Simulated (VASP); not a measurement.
# NbAs: single point with PBE

NbAs:

```xyz
4
Lattice="-1.7259 1.7259 5.8400 1.7259 -1.7259 5.8400 1.7259 1.7259 -5.8400" Properties=species:S:1:pos:R:3 pbc="T T T"
Nb    0.0000    0.0000    8.7600
Nb    0.0000    1.7259    0.0000
As    0.0000    0.0000    1.9389
As    0.0000    1.7259    4.8589
```

```
Program             : VASP 6.6.1
Task                : single point
Functional          : PBE
Potentials or basis : VASP PAW PBE potentials, release 64 (Nb_sv, As)
Cutoff              : 500 eV
k mesh              : 6 × 7 × 2
Occupations         : gaussian, width 0.1 eV
Spin                : no spin polarisation
```

```
Pressure               : 3.4 GPa
Largest force          : 0.349 eV/Å
Band gap on the k mesh : 0.05 eV (least direct gap 0.10 eV)
```

Forces in eV/Å, atoms in the order of the input:
```
Nb  -0.034  0.029 -0.285
Nb   0.034 -0.042 -0.345
As   0.003  0.013  0.319
As  -0.002  0.000  0.310
```

Stress tensor (GPa, compression positive):
```
 3.03  0.03 -0.16
 0.03  2.71 -0.13
-0.16 -0.13  4.51
```

Levels at points of the mesh, in eV from the valence-band top:
```
           k point  band 14  band 15  band 16  band 17  band 18  band 19  band 20  band 21  band 22  band 23
(0.00, 0.00, 0.00)    -2.25    -2.03    -1.67    -1.38    -1.38     0.72     1.30     2.41     3.02     3.02
(0.50, 0.00, 0.00)    -3.15    -2.19    -1.88    -1.41    -0.05     0.05     1.16     2.13     2.29     2.79
(0.00, 0.00, 0.50)    -4.66    -2.80    -2.80    -0.59    -0.59     2.41     2.41     2.70     2.70     3.55
(0.50, 0.00, 0.50)    -3.15    -2.20    -1.88    -1.41    -0.05     0.05     1.16     2.13     2.29     2.79
```

Run time: 4.7 min on 1 thread of Intel Xeon 8481C, with other jobs on the host, peak memory 0.34 GiB.

Caveat: the k points lie up to 0.52 Å⁻¹ apart. A k mesh can miss the band edges.
